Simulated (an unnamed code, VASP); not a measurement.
## MoP in VASP and in the unnamed code

POSCAR

```
MoP
1.0
    3.2230000000      0.0000000000      0.0000000000
   -1.6115000000      2.7911998764      0.0000000000
    0.0000000000      0.0000000000      3.1910000000
Mo P
1 1
Direct
    0.0000000000      0.0000000000      0.0000000000
    0.3333333333      0.6666666667      0.5000000000
```

File INCAR.step1:

```
ALGO     = Normal         # electronic algorithm
EDIFF    = 1E-5           # SCF threshold, eV
EDIFFG   = -0.005         # ionic threshold
ENCUT    = 550            # plane-wave cutoff, eV
GGA      = PE             # functional
GGA_COMPAT= False        
IBRION   = 2              # ionic algorithm
ISIF     = 3              # what is computed and relaxed
ISMEAR   = 0              # smearing method
LASPH    = True           # aspherical terms in the spheres
LCHARG   = False          # write CHGCAR
LREAL    = False          # projectors in reciprocal space
LWAVE    = True           # write WAVECAR
NELM     = 120            # most SCF steps
NELMIN   = 4            
NSW      = 100            # ionic steps
PREC     = Accurate       # precision mode
SIGMA    = 0.1            # smearing width, eV
```

INCAR.step2

```
ALGO     = Normal         # electronic algorithm
EDIFF    = 1E-7           # SCF threshold, eV
EDIFFG   = -0.005         # ionic threshold
ENCUT    = 550            # plane-wave cutoff, eV
GGA_COMPAT= False        
IBRION   = 2              # ionic algorithm
ISIF     = 3              # what is computed and relaxed
ISMEAR   = 0              # smearing method
ISTART   = 1            
LASPH    = True           # aspherical terms in the spheres
LCHARG   = False          # write CHGCAR
LMIXTAU  = True         
LREAL    = False          # projectors in reciprocal space
LWAVE    = False          # write WAVECAR
METAGGA  = R2SCAN         # meta-GGA
NELM     = 120            # most SCF steps
NELMIN   = 4            
NSW      = 100            # ionic steps
PREC     = Accurate       # precision mode
SIGMA    = 0.1            # smearing width, eV
```

KPOINTS

```
k-points
0
Gamma
  18 18 14
```

Input for the unnamed code:

```yaml
crystal:
  lattice:
    - [3.223, 0.0, 0.0]
    - [-1.6115, 2.7911998764, 0.0]
    - [0.0, 0.0, 3.191]
  atoms:
    - { symbol: Mo, position: [0.0, 0.0, 0.0] }
    - { symbol: P, position: [0.3333333333, 0.6666666667, 0.5] }
basis:
  ecutwfc: 500
kpoints:
  mp_grid: { grid: [18, 18, 14] }
hamiltonian:
  xc: r2scan
scf:
  occupations: { method: gaussian, width: 0.1 }
output:
  forces: true
  stress: true
  eigenvalues: true
  write_density: true
  write_potential: true
  elf: true
  volumetric_format: npy
relax:
  adjacent_minimum: "off"
  f_tol: 0.005
  max_steps: 80
  cell: { stress_tol: 0.05 }
```

Alike in both runs: task relaxation of cell and atoms; functional r2SCAN; k mesh 18 × 18 × 14; occupations gaussian, width 0.1 eV; no spin polarisation.

|  | VASP | unnamed code |
| --- | --- | --- |
| version | VASP 6.6.1 | unnamed code |
| potentials or method | VASP PAW PBE potentials, release 64 (Mo_sv, P) | scalar-relativistic, plane waves, PAW |
| plane-wave cutoff (eV) | 550 | 500 |
| valence electrons in the cell | 19 | 19 |

```csv
,VASP,unnamed code,unnamed code less VASP
"gap on the k mesh at the Fermi level, each at its own relaxed structure (eV)",none,none,-
relaxed volume (Å³/atom),14.43,14.42,-0.017
relaxed length of the cell vector where the two differ most in proportion (Å),3.236,3.235,-0.0016
```

VASP's potentials were made for PBE, not for r2SCAN. A gap of «none» marks a metal or a gap that the smearing closes.

Cost of the runs:

- unnamed code: 119 s of wall time on 1 thread of an Intel Xeon Platinum 8259CL (Skylake/Cascade Lake), started by `dft run input.yaml --threads 1 --pin off --max-ram 2560MiB --backend cpu --events-out ev --progress --plain --runs-dir out`.

Each time is that of a single run on a shared host, so it is rough. The unnamed code's time covers its whole relaxation, of 5 steps. The unnamed code was a development build.
